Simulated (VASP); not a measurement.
# Na (Fm-3m) in VASP: a series of runs, part 2 of 3

VASP 6.6.1. Earlier steps stand in the parts before.

## Step 3: Single point, r2SCAN

This run uses another cell than the first one, of 8.35 Å³/atom.

File POSCAR:

```
Na
1.0
    0.0000000000      1.6101390672      1.6101390672
    1.6101390672      0.0000000000      1.6101390672
    1.6101390672      1.6101390672      0.0000000000
Na
1
Direct
    0.0000000000      0.0000000000      0.0000000000
```

File INCAR.step1:

```
SYSTEM = Na
ALGO = Normal
EDIFF = 1E-5
ENCUT = 550
GGA = PE
GGA_COMPAT = .False.
ISMEAR = 0
LASPH = .True.
LCHARG = .False.
LREAL = .False.
LWAVE = .True.
NBANDS = 10
NELM = 120
PREC = Accurate
SIGMA = 0.1
```

File INCAR.step2:

```
SYSTEM = Na
ALGO = Normal
EDIFF = 1E-6
ENCUT = 550
GGA_COMPAT = .False.
ISIF = 2
ISMEAR = 0
ISTART = 1
LASPH = .True.
LCHARG = .True.
LELF = .True.
LMIXTAU = .True.
LREAL = .False.
LVHAR = .True.
LWAVE = .False.
METAGGA = R2SCAN
NBANDS = 10
NELM = 120
PREC = Accurate
SIGMA = 0.1
```

File KPOINTS:

```
k-points
0
Gamma
  22 22 22
  0 0 0
```

Potentials or basis: VASP PAW PBE potentials, release 64 (Na_pv).

The run is started by

```console
cat potpaw_PBE.64/Na_pv/POTCAR > POTCAR
cp INCAR.step1 INCAR
mpirun -np 1 vasp_std > vasp.out
cp INCAR.step2 INCAR
mpirun -np 1 vasp_std > vasp.out
```

OUTCAR:

```text
SYSTEM = Na
   EDIFF = 1E-6
   ENCUT = 550
   ISIF = 2
   ISMEAR = 0
   ISTART = 1
   LASPH = .True.
   LREAL = .False.
   METAGGA = R2SCAN
   NELM = 120
   PREC = Accurate

 ion  position               nearest neighbor table
   1  0.000  0.000  0.000-

  LATTYP: Found a face centered cubic cell.
 ALAT       =     3.2202781344

  Lattice vectors:

 A1 = (   0.0000000000,   1.6101390672,   1.6101390672)
 A2 = (   1.6101390672,   0.0000000000,   1.6101390672)
 A3 = (   1.6101390672,   1.6101390672,   0.0000000000)

Analysis of symmetry for initial positions (statically):
=====================================================================
 Subroutine PRICEL returns:
 Original cell was already a primitive cell.

 Routine SETGRP: Setting up the symmetry group for a
 face centered cubic supercell.

 Subroutine GETGRP returns: Found 48 space group operations
 (whereof 48 operations were pure point group operations)
 out of a pool of 48 trial point group operations.

The static configuration has the point symmetry O_h .

Analysis of symmetry for dynamics (positions and initial velocities):
=====================================================================
 Subroutine PRICEL returns:
 Original cell was already a primitive cell.

 Routine SETGRP: Setting up the symmetry group for a
 face centered cubic supercell.

 Subroutine GETGRP returns: Found 48 space group operations
 (whereof 48 operations were pure point group operations)
 out of a pool of 48 trial point group operations.

The dynamic configuration has the point symmetry O_h .

 Subroutine INISYM returns: Found 48 space group operations
 (whereof 48 operations are pure point group operations),
 and found     1 'primitive' translations

----------------------------------------------------------------------------------------

                                     Primitive cell

  volume of cell :       8.3487

  direct lattice vectors                    reciprocal lattice vectors
     0.000000000  1.610139067  1.610139067    -0.310532183  0.310532183  0.310532183
     1.610139067  0.000000000  1.610139067     0.310532183 -0.310532183  0.310532183
     1.610139067  1.610139067  0.000000000     0.310532183  0.310532183 -0.310532183

  length of vectors
     2.277080506  2.277080506  2.277080506     0.537857519  0.537857519  0.537857519

  position of ions in fractional coordinates (direct lattice)
     0.000000000  0.000000000  0.000000000

  ion indices of the primitive-cell ions
   primitive index   ion index
                 1           1

----------------------------------------------------------------------------------------

 KPOINTS: k-points

Automatic generation of k-mesh.
 Grid dimensions read from file:
 generate k-points for:   22   22   22

 Generating k-lattice:

  Cartesian coordinates                     Fractional coordinates (reciprocal lattice)
    -0.014115099  0.014115099  0.014115099     0.045454545  0.000000000  0.000000000
     0.014115099 -0.014115099  0.014115099     0.000000000  0.045454545  0.000000000
     0.014115099  0.014115099 -0.014115099     0.000000000  0.000000000  0.045454545

  Length of vectors
     0.024448069  0.024448069  0.024448069

  Shift w.r.t. Gamma in fractional coordinates (k-lattice)
     0.000000000  0.000000000  0.000000000

 Subroutine IBZKPT returns following result:
 ===========================================

 Found    328 irreducible k-points:

 Following reciprocal coordinates:
            Coordinates               Weight
  0.000000  0.000000  0.000000      1.000000
  0.045455  0.000000  0.000000      8.000000
  0.090909  0.000000  0.000000      8.000000
  0.136364  0.000000  0.000000      8.000000
  0.181818  0.000000  0.000000      8.000000
  0.227273  0.000000  0.000000      8.000000
[... 16 lines left out ...]
  0.500000  0.045455  0.000000     24.000000
 -0.454545  0.045455  0.000000     24.000000
 [... further k-points ...]
   k-points           NKPTS =    328   k-points in BZ     NKDIM =    328   number of bands    NBANDS=     10
   number of dos      NEDOS =    301   number of ions     NIONS =      1
   total plane-waves  NPLWV =   5832
   dimension x,y,z NGX =    18 NGY =   18 NGZ =   18
   dimension x,y,z NGXF=    36 NGYF=   36 NGZF=   36
   ions per type =               1
   NGX,Y,Z   is equivalent  to a cutoff of  13.14, 13.14, 13.14 a.u.
   NGXF,Y,Z  is equivalent  to a cutoff of  26.28, 26.28, 26.28 a.u.
 SYSTEM =  Na
   PREC   = accura    normal or accurate (medium, high low for compatibility)
   ISTART =      1    job   : 0-new  1-cont  2-samecut
   ICHARG =      0    charge: 1-file 2-atom 10-const
   ISPIN  =      1    spin polarized calculation?
   LNONCOLLINEAR =      F non collinear calculations
   LSORBIT =      F    spin-orbit coupling
   LASPH  =      T    aspherical Exc in radial PAW
   ENCUT  =  550.0 eV  40.42 Ry    6.36 a.u.   4.35  4.35  4.35*2*pi/ulx,y,z
   NELM   =    120;   NELMIN=  2; NELMDL=  0     # of ELM steps
   EDIFF  = 0.1E-05   stopping-criterion for ELM
   LREAL  =      F    real-space projection
   EDIFFG = 0.1E-04   stopping-criterion for IOM
   NSW    =      0    number of steps for IOM
   IBRION =     -1    ionic relax: 0-MD 1-quasi-New 2-CG
   NFREE  =      0    steps in history (QN), initial steepest desc. (CG)
   ISIF   =      2    stress and relaxation
   ISYM   =      2    0-nonsym 1-usesym 2-fastsym
   POTIM  = 0.5000    time-step for ionic-motion
   TEBEG  =    0.0;   TEEND  =   0.0 temperature during run
   PSTRESS=    0.0 pullay stress
   NELECT =       7.0000    total number of electrons
   NUPDOWN=      -1.0000    fix difference up-down
   EMIN   =  10.00;   EMAX   =-10.00  energy-range for DOS
   EFERMI =   0.00;   METHOD = LEGACY
   ISMEAR =     0;   SIGMA  =   0.10  broadening in eV -4-tet -1-fermi 0-gaus
   EFERMI_NEDOS =   21; number of points for ismear=-14 and -15
   IALGO  =     38    algorithm
   IMIX   =      4    mixing-type and parameters
     AMIX     =   0.40;   BMIX     =  1.00
     AMIX_MAG =   1.60;   BMIX_MAG =  1.00
  volume/ion in A,a.u.               =       8.35        56.34
  Fermi-wavevector in a.u.,A,eV,Ry     =   1.543716  2.917201 32.423495  2.383060
  Thomas-Fermi vector in A             =   2.649340
   LORBIT       =      0    0 simple, 1 ext, 2 COOP (PROOUT), +10 PAW based schemes
   METAGGA = R2SCAN    functional components
   LHFCALC =     F    Hartree Fock is set to
   AEXX    =    0.0000 exact exchange contribution
   IVDW    =     0    specifies the selected vdW correction
   LEPSILON=     F    determine dielectric tensor
   LRPA    =     F    only Hartree local field effects (RPA)
 non-spin polarized calculation
 Gauss-broadening in eV      SIGMA  =   0.10
  energy-cutoff  :      550.00
  volume of cell :        8.35
 maximum number of plane-waves:       262
 NGX is ok and might be reduce to    18

 number of electron       6.9999996 magnetization

 Free energy of the ion-electron system (eV)
  ---------------------------------------------------
  ext. energy  EPLUGINS =         0.00000000
  ---------------------------------------------------
  free energy    TOTEN  =         1.59379336 eV

  energy without entropy =        1.59501928  energy(sigma->0) =        1.59440632

 E-fermi :  11.7755     XC(G=0): -13.2375

 val. band max:       11.7427995358   @ k =   0.4545   0.3182   0.0000
 cond. band min:      11.7803138444   @ k =  -0.2273   0.3182   0.0909
 fundamental gap:      0.0375143086
 Fermi energy:        11.7755068383

 k-point     1 :       0.0000    0.0000    0.0000
  band No.  band energies     occupation
      1     -16.8600      2.00000
      2     -16.8600      2.00000
      3     -16.8599      2.00000
      4       3.4542      2.00000
      5      34.1816      0.00000
      6      34.1817      0.00000
      7      34.1817      0.00000
      8      37.7289      0.00000
      9      39.1303      0.00000
     10      44.7830      0.00000

 k-point     2 :       0.0455    0.0000    0.0000
  band No.  band energies     occupation
      1     -16.9163      2.00000
      2     -16.8648      2.00000
      3     -16.8647      2.00000
      4       3.5704      2.00000
      5      32.9043      0.00000
      6      34.1991      0.00000
      7      34.1991      0.00000
      8      38.8690      0.00000
      9      39.1271      0.00000
     10      43.8657      0.00000
[... 274 lines left out ...]
 k-point    24 :      -0.4545    0.0455    0.0000
  band No.  band energies     occupation
      1     -19.2552      2.00000
      2     -17.1292      2.00000
      3     -17.0915      2.00000
      4      12.5165      0.00000
      5      14.7116      0.00000
      6      30.3997      0.00000
      7      31.6454      0.00000
      8      36.8730      0.00000
      9      39.0149      0.00000
     10      44.2424      0.00000

 [... further k-points ...]
[... 5 lines left out ...]
  --------------------------------------------------------------------------------------
  -------------------------------------------------------------------------------------
  Total       10.4055447     10.4055447     10.4055447      0.0000000      0.0000000     -0.0000000
  in kB     1996.8950644   1996.8950644   1996.8950644      0.0000000      0.0000000     -0.0000000
  external PRESSURE =    1996.8950644 kB  Pullay stress =       0.0000000 kB

 VOLUME and BASIS-vectors are now :
 -----------------------------------------------------------------------------
  energy-cutoff  :      550.00
  volume of cell :        8.35
      direct lattice vectors                 reciprocal lattice vectors
     0.000000000  1.610139067  1.610139067    -0.310532183  0.310532183  0.310532183
     1.610139067  0.000000000  1.610139067     0.310532183 -0.310532183  0.310532183
     1.610139067  1.610139067  0.000000000     0.310532183  0.310532183 -0.310532183

 POSITION                                       TOTAL-FORCE (eV/Angst)
 -----------------------------------------------------------------------------------
      0.00000      0.00000      0.00000        -0.000000      0.000000      0.000000
 -----------------------------------------------------------------------------------
    total drift:                                0.000000     -0.000000     -0.000000

  FREE ENERGIE OF THE ION-ELECTRON SYSTEM (eV)
  ---------------------------------------------------
  free  energy   TOTEN  =         1.5937933649 eV

  energy  without entropy=        1.5950192769  energy(sigma->0) =        1.59440632
```

OUTCAR.step1:

```text
SYSTEM = Na
   EDIFF = 1E-5
   ENCUT = 550
   GGA = PE
   ISMEAR = 0
   LASPH = .True.
[... 530 lines left out ...]
 -----------------------------------------------------------------------------------
      0.00000      0.00000      0.00000         0.000000      0.000000      0.000000
 -----------------------------------------------------------------------------------
    total drift:                                0.000000     -0.000000     -0.000000

  FREE ENERGIE OF THE ION-ELECTRON SYSTEM (eV)
  ---------------------------------------------------
  free  energy   TOTEN  =         3.7698820894 eV

  energy  without entropy=        3.7711965142  energy(sigma->0) =        3.77053930
```

OSZICAR.step1:

```text
N       E                     dE             d eps       ncg     rms          rms(c)
DAV:   1     0.394744487470E+02    0.39474E+02   -0.43038E+03  6754   0.987E+02
DAV:   2     0.423621135450E+01   -0.35238E+02   -0.34735E+02  6918   0.201E+02
DAV:   3     0.373800579442E+01   -0.49821E+00   -0.49784E+00  7968   0.239E+01
DAV:   4     0.373723970785E+01   -0.76609E-03   -0.76605E-03  7790   0.845E-01
DAV:   5     0.373723849842E+01   -0.12094E-05   -0.12093E-05  7542   0.320E-02    0.117E+00
DAV:   6     0.375748324290E+01    0.20245E-01   -0.62425E-03  7450   0.148E+00    0.769E-01
DAV:   7     0.376940085519E+01    0.11918E-01   -0.47154E-03  7178   0.116E+00    0.671E-02
DAV:   8     0.376988384302E+01    0.48299E-03   -0.91877E-04  7236   0.571E-01    0.957E-03
DAV:   9     0.376988208938E+01   -0.17536E-05   -0.94772E-06  5262   0.557E-02
   1 F= 0.37698821E+01 E0= 0.37705393E+01  d E =-.131442E-02
```

Wall time 85 s (1 thread of Intel Xeon (Emerald Rapids), shared host); peak memory 0.13 GiB.

What came out:

| Property | Result |
| --- | --- |
| Free energy | 1.5938 eV |
| Pressure | 199.7 GPa |
| Band gap on the k mesh | zero (an odd number of electrons rules out a gap without spin polarisation) |

Caveat: the cell stands under pressure; the PAW data sets were made with another functional, which shifts forces and pressure a little.

## Step 4: Single point, r2SCAN

This run uses another cell than the first one, of 10.09 Å³/atom.

File POSCAR:

```
Na
1.0
    0.0000000000      1.7152137170      1.7152137170
    1.7152137170      0.0000000000      1.7152137170
    1.7152137170      1.7152137170      0.0000000000
Na
1
Direct
    0.0000000000      0.0000000000      0.0000000000
```

File INCAR.step1:

```
SYSTEM = Na
ALGO = Normal ; EDIFF = 1E-5
ENCUT = 550 ; GGA = PE
GGA_COMPAT = .False. ; ISMEAR = 0
LASPH = .True. ; LCHARG = .False.
LREAL = .False. ; LWAVE = .True.
NBANDS = 10 ; NELM = 120
PREC = Accurate ; SIGMA = 0.1
```

File INCAR.step2:

```
SYSTEM = Na
ALGO = Normal ; EDIFF = 1E-6
ENCUT = 550 ; GGA_COMPAT = .False.
ISIF = 2 ; ISMEAR = 0
ISTART = 1 ; LASPH = .True.
LCHARG = .False. ; LMIXTAU = .True.
LREAL = .False. ; LWAVE = .False.
METAGGA = R2SCAN ; NBANDS = 10
NELM = 120 ; PREC = Accurate
SIGMA = 0.1
```

KPOINTS is that of step 3.

The run is started by

```console
cat potpaw_PBE.64/Na_pv/POTCAR > POTCAR
cp INCAR.step1 INCAR
mpirun -np 1 vasp_std > vasp.out
cp INCAR.step2 INCAR
mpirun -np 1 vasp_std > vasp.out
```

Run time: 3.3 min. Hardware: 1 thread of Intel Xeon (Emerald Rapids), shared host; peak memory 0.14 GiB.

Results (log left out):

```
Free energy            : -0.1002 eV
Pressure               : 119.4 GPa
Band gap on the k mesh : zero (an odd number of electrons rules out a gap without spin polarisation)
```

Levels at points of the mesh, in eV from the Fermi level:
```csv
k point,band 2,band 3,band 4,band 5,band 6,band 7
"(0.00, 0.00, 0.00)",-27.57,-27.57,-7.60,21.11,21.11,21.11
"(0.50, 0.00, 0.00)",-27.73,-27.73,1.06,2.27,18.76,18.76
"(0.50, 0.50, 0.00)",-28.05,-28.05,2.45,4.78,9.36,17.90
```

Caveat: the cell stands under pressure; the PAW data sets were made with another functional, which shifts forces and pressure a little.

## Step 5: Single point, r2SCAN

This run uses another cell than the first one, of 13.98 Å³/atom.

File POSCAR:

```
Na
1.0
    0.0000000000      1.9121347876      1.9121347876
    1.9121347876      0.0000000000      1.9121347876
    1.9121347876      1.9121347876      0.0000000000
Na
1
Direct
    0.0000000000      0.0000000000      0.0000000000
```

File INCAR.step1:

```
ALGO     = Normal         # electronic algorithm
EDIFF    = 1E-5           # SCF threshold, eV
ENCUT    = 550            # plane-wave cutoff, eV
GGA      = PE             # functional
GGA_COMPAT= False        
ISMEAR   = 0              # smearing method
LASPH    = True           # aspherical terms in the spheres
LCHARG   = False          # write CHGCAR
LREAL    = False          # projectors in reciprocal space
LWAVE    = True           # write WAVECAR
NBANDS   = 10             # bands
NELM     = 120            # most SCF steps
PREC     = Accurate       # precision mode
SIGMA    = 0.1            # smearing width, eV
```

File INCAR.step2:

```
ALGO     = Normal         # electronic algorithm
EDIFF    = 1E-6           # SCF threshold, eV
ENCUT    = 550            # plane-wave cutoff, eV
GGA_COMPAT= False        
ISIF     = 2              # what is computed and relaxed
ISMEAR   = 0              # smearing method
ISTART   = 1            
LASPH    = True           # aspherical terms in the spheres
LCHARG   = True           # write CHGCAR
LELF     = True           # ELF
LMIXTAU  = True         
LREAL    = False          # projectors in reciprocal space
LVHAR    = True         
LWAVE    = False          # write WAVECAR
METAGGA  = R2SCAN         # meta-GGA
NBANDS   = 10             # bands
NELM     = 120            # most SCF steps
PREC     = Accurate       # precision mode
SIGMA    = 0.1            # smearing width, eV
```

File KPOINTS:

```
k-points
0
Gamma
  22 22 22
```

The run is started by

```console
cat potpaw_PBE.64/Na_pv/POTCAR > POTCAR
cp INCAR.step1 INCAR
mpirun -np 1 vasp_std > vasp.out
cp INCAR.step2 INCAR
mpirun -np 1 vasp_std > vasp.out
```

It took 3.6 min on 1 thread of Intel Xeon (Emerald Rapids), shared host; peak memory 0.17 GiB.

Results (log left out):

- Free energy: -1.9720 eV
- Pressure: 47.9 GPa
- Band gap on the k mesh: zero (an odd number of electrons rules out a gap without spin polarisation)

Levels at points of the mesh, in eV from the Fermi level:
```csv
k point,band 2,band 3,band 4,band 5,band 6,band 7
"(0.00, 0.00, 0.00)",-26.42,-26.42,-6.35,18.69,18.69,18.69
"(0.50, 0.00, 0.00)",-26.49,-26.49,0.77,2.13,16.75,16.75
"(0.50, 0.50, 0.00)",-26.64,-26.64,3.03,3.67,9.06,14.70
```

Caveat: the cell stands under pressure; the PAW data sets were made with another functional, which shifts forces and pressure a little.

(Part 2 of 3 ends here.)

The gap in the log of VASP goes by the Fermi energy; the results here count the filled bands.